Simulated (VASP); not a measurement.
# TiN (Fm-3m) in VASP: phonons with r2SCAN

Aim: the phonons of TiN with r2SCAN.

All numbers are computed with VASP 6.6.1; they aren't measurements. Logs are shortened: lines on timing, memory, paths and dates and some standing lists are left out, and cuts for length are marked.

## Step 1: The cell of the first run

The structure is cubic, space group Fm-3m (No. 225). Conventional cell: a = 4.235 Å, b = 4.235 Å, c = 4.235 Å, α = 90.00°, β = 90.00°, γ = 90.00°. Within 2.8 Å of Ti (site symmetry m-3m) lie 6 N at 2.12 Å. Within 2.8 Å of N (site symmetry m-3m) lie 6 Ti at 2.12 Å.

## Step 2: Phonons, r2SCAN

The input, INCAR:

```
  PREC = Accurate
  ENCUT = 520
  EDIFF = 1E-8
  ISMEAR = -1
  SIGMA = 0.15
  LREAL = False
  LASPH = True
  NELM = 60
  ALGO = Normal
  ISIF = 2
  LWAVE = False
  LCHARG = False
  METAGGA = R2SCAN
  LMIXTAU = True
  NBANDS = 16
  IBRION = 6
  NFREE = 2
  POTIM = 0.015
  NSW = 1
```

The input, KPOINTS:

```
Automatic mesh
0
Gamma
  16 16 16
```

The input, POSCAR:

```
TiN
1.0
    0.0000000000      2.1174607577      2.1174607577
    2.1174607577      0.0000000000      2.1174607577
    2.1174607577      2.1174607577      0.0000000000
Ti N
1 1
Direct
    0.0000000000      0.0000000000      0.0000000000
    0.5000000000      0.5000000000      0.5000000000
```

Potentials or basis: VASP PAW PBE potentials, release 64 (Ti_sv, N).

Command:

```console
$ cat potpaw_PBE.64/Ti_sv/POTCAR potpaw_PBE.64/N/POTCAR > POTCAR
$ mpirun -np 1 vasp_std > vasp.out
```

OUTCAR:

```text
PREC = Accurate
   ENCUT = 520
   EDIFF = 1E-8
   ISMEAR = -1
   LREAL = False
   LASPH = True
   NELM = 60
   ISIF = 2
   METAGGA = R2SCAN
   IBRION = 6
   NFREE = 2
   POTIM = 0.015
   NSW = 1

 ion  position               nearest neighbor table
   1  0.000  0.000  0.000-   2 2.12   2 2.12   2 2.12   2 2.12   2 2.12   2 2.12
   2  0.500  0.500  0.500-   1 2.12   1 2.12   1 2.12   1 2.12   1 2.12   1 2.12

  LATTYP: Found a face centered cubic cell.
 ALAT       =     4.2349215154

  Lattice vectors:

 A1 = (   0.0000000000,   2.1174607577,   2.1174607577)
 A2 = (   2.1174607577,   0.0000000000,   2.1174607577)
 A3 = (   2.1174607577,   2.1174607577,   0.0000000000)

Analysis of symmetry for initial positions (statically):
=====================================================================
 Subroutine PRICEL returns:
 Original cell was already a primitive cell.

 Routine SETGRP: Setting up the symmetry group for a
 face centered cubic supercell.

 Subroutine GETGRP returns: Found 48 space group operations
 (whereof 48 operations were pure point group operations)
 out of a pool of 48 trial point group operations.

The static configuration has the point symmetry O_h .

Analysis of symmetry for dynamics (positions and initial velocities):
=====================================================================
 Subroutine PRICEL returns:
 Original cell was already a primitive cell.

 Routine SETGRP: Setting up the symmetry group for a
 face centered cubic supercell.

 Subroutine GETGRP returns: Found 48 space group operations
 (whereof 48 operations were pure point group operations)
 out of a pool of 48 trial point group operations.

The dynamic configuration has the point symmetry O_h .

 Subroutine INISYM returns: Found 48 space group operations
 (whereof 48 operations are pure point group operations),
 and found     1 'primitive' translations

----------------------------------------------------------------------------------------

                                     Primitive cell

  volume of cell :      18.9879

  direct lattice vectors                    reciprocal lattice vectors
     0.000000000  2.117460758  2.117460758    -0.236131885  0.236131885  0.236131885
     2.117460758  0.000000000  2.117460758     0.236131885 -0.236131885  0.236131885
     2.117460758  2.117460758  0.000000000     0.236131885  0.236131885 -0.236131885

[... 142 lines left out ...]
  external PRESSURE =      13.4495700 kB  Pullay stress =       0.0000000 kB
[... 131 lines left out ...]
--------------------------------------- Ionic step        5  -------------------------------------------

 number of electron      17.0000002 magnetization

 Free energy of the ion-electron system (eV)
  ---------------------------------------------------
  ext. energy  EPLUGINS =         0.00000000
  ---------------------------------------------------
  free energy    TOTEN  =       -26.04388534 eV

  energy without entropy =      -25.98354954  energy(sigma->0) =      -26.01371744

 E-fermi :  11.7073     XC(G=0): -13.9049

 val. band max:       11.6893287261   @ k =   0.1250   0.0000   0.0000
 cond. band min:      11.7308641239   @ k =  -0.3125   0.4375   0.1250
 fundamental gap:      0.0415353978
 Fermi energy:        11.7073494421

 k-point     1 :       0.0000    0.0000    0.0000
  band No.  band energies     occupation
      1     -48.6354      2.00000
      2     -23.5698      2.00000
      3     -23.5694      2.00000
      4     -23.5694      2.00000
      5      -6.5701      2.00000
      6       9.3225      2.00000
[... 433 lines left out ...]
      3     -23.5856      2.00000
      4     -23.5703      2.00000
      5      -6.3680      2.00000
      6       8.2473      2.00000
[... 8 lines left out ...]
     15      25.6950      0.00000
     16      31.3830      0.00000

 [... further k-points ...]

------------------------ aborting loop because EDIFF is reached ----------------------------------------

  FORCE on cell =-STRESS in cart. coord.  units (eV):
  Direction    XX          YY          ZZ          XY          YZ          ZX
  --------------------------------------------------------------------------------------
  -------------------------------------------------------------------------------------
  Total        0.1713253      0.1598747      0.1598747      0.0000000      0.0000000      0.0000000
  in kB       14.4562618     13.4900740     13.4900740      0.0000000      0.0000000      0.0000000
  external PRESSURE =      13.8121366 kB  Pullay stress =       0.0000000 kB
[... 17 lines left out ...]
  FREE ENERGIE OF THE ION-ELECTRON SYSTEM (eV)
  ---------------------------------------------------
  free  energy   TOTEN  =       -26.0438853378 eV

  energy  without entropy=      -25.9835495403  energy(sigma->0) =      -26.01371744

 INTERNAL STRAIN TENSORS FROM DISPLACED ATOMS
 ============================================

 INTERNAL STRAIN TENSOR FOR ION    1 for displacements in x,y,z  (eV/Angst):
          X           Y           Z          XY          YZ          ZX
  --------------------------------------------------------------------------------
  x     0.00000     0.00000     0.00000     0.00000     0.00000     0.00000
  y     0.00000     0.00000     0.00000     0.00000     0.00000     0.00000
  z     0.00000     0.00000     0.00000     0.00000     0.00000     0.00000

 INTERNAL STRAIN TENSOR FOR ION    2 for displacements in x,y,z  (eV/Angst):
          X           Y           Z          XY          YZ          ZX
  --------------------------------------------------------------------------------
  x     0.00000     0.00000     0.00000     0.00000     0.00000     0.00000
  y     0.00000     0.00000     0.00000     0.00000     0.00000     0.00000
  z     0.00000     0.00000     0.00000     0.00000     0.00000     0.00000

 Eigenvectors and eigenvalues of the dynamical matrix
 ----------------------------------------------------

   1 f  =   15.622291 THz    98.157747 2PiTHz  521.103522 cm-1    64.608573 meV
             X         Y         Z           dx          dy          dz
      0.000000  0.000000  0.000000    -0.474022    0.000000    0.000000
      2.117461  2.117461  2.117461     0.880513    0.000000    0.000000
[... 21 lines left out ...]
   6 f/i=    0.029153 THz     0.183174 2PiTHz    0.972443 cm-1     0.120567 meV
             X         Y         Z           dx          dy          dz
      0.000000  0.000000  0.000000     0.000000    0.000000    0.880513
      2.117461  2.117461  2.117461     0.000000    0.000000    0.474022

 ELASTIC MODULI CONTR FROM IONIC RELAXATION (kBar)
 Direction    XX          YY          ZZ          XY          YZ          ZX
 --------------------------------------------------------------------------------
 XX           0.0000      0.0000      0.0000      0.0000      0.0000      0.0000
 YY           0.0000      0.0000      0.0000      0.0000      0.0000      0.0000
 ZZ           0.0000      0.0000      0.0000      0.0000      0.0000      0.0000
 XY           0.0000      0.0000      0.0000      0.0000      0.0000      0.0000
 YZ           0.0000      0.0000      0.0000      0.0000      0.0000      0.0000
 ZX           0.0000      0.0000      0.0000      0.0000      0.0000      0.0000
 --------------------------------------------------------------------------------
```

OSZICAR:

```text
N       E                     dE             d eps       ncg     rms          rms(c)
DAV:   1     0.127119440267E+03    0.12712E+03   -0.84881E+03  4664   0.129E+03
DAV:   2    -0.275099639030E+02   -0.15463E+03   -0.14481E+03  5152   0.359E+02
DAV:   3    -0.357208860143E+02   -0.82109E+01   -0.81286E+01  5904   0.849E+01
[... 75 lines left out ...]
DAV:  10    -0.260438855742E+02   -0.78252E-06   -0.97127E-08 12424   0.336E-03    0.229E-04
DAV:  11    -0.260438852874E+02    0.28679E-06   -0.12173E-08 10752   0.129E-03    0.107E-04
DAV:  12    -0.260438853469E+02   -0.59485E-07   -0.85008E-10  6336   0.308E-04    0.209E-05
DAV:  13    -0.260438853321E+02    0.14763E-07   -0.86961E-11  6232   0.112E-04    0.815E-06
DAV:  14    -0.260438853378E+02   -0.56261E-08   -0.14967E-11  6104   0.517E-05
   5 F= -.26043885E+02 E0= -.26013717E+02  d E =-.603358E-01
```

Run time: 9.7 min. Hardware: 1 thread of Intel Xeon 6975P-C (Granite Rapids), shared host; peak memory 0.31 GiB.

What came out:

* Highest phonon frequency at Γ: 521 cm⁻¹

Phonon frequencies in cm⁻¹ (negative: imaginary):
```tsv
q point	frequencies
(0.000, 0.000, 0.000)	-1 -1 -1 521 521 521
```

Caveat: the cell stands under pressure or tension, which shifts response properties; the PAW data sets were made with another functional, which shifts forces and pressure a little.
